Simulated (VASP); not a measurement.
Mn: single point with PBE

Mn:

```
CELL_PARAMETERS angstrom
0.00000 2.47647 2.47647
2.47647 0.00000 2.47647
2.47647 2.47647 0.00000
ATOMIC_POSITIONS crystal
Mn 0.00000 0.00000 0.00000
Mn 0.25000 0.25000 0.25000
```

```json
{
  "Program": "VASP 6.6.1",
  "Task": "single point",
  "Functional": "PBE",
  "Potentials or basis": "VASP PAW PBE potentials, release 64 (Mn_pv)",
  "Cutoff": "520 eV",
  "k mesh": "9 × 9 × 9",
  "Occupations": "fermi-dirac, width 0.136057 eV",
  "Spin": "no spin polarisation",
  "Dipole correction": "no",
  "Further INCAR settings": "ALGO = Normal; EDIFF = 1e-06; NBANDS = 20"
}
```

```yaml
Pressure: 0.6 GPa
Band_gap_on_the_k_mesh: zero (band 13 reaches 6.48 eV, above the bottom of band 14 at 5.96 eV)
```

Levels at points of the mesh, in eV from the Fermi level:
```csv
k point,band 11,band 12,band 13,band 14,band 15,band 16
"(0.00, 0.00, 0.00)",-1.71,-1.71,0.41,0.41,0.41,2.24
```

Wall time 44 s on 1 thread of Intel Xeon 8259CL (shared host), peak memory 0.16 GiB.

Caveat: the run has no spin polarisation. Spin polarisation is off, so any magnetic state and its effect on volume and gap are missing.
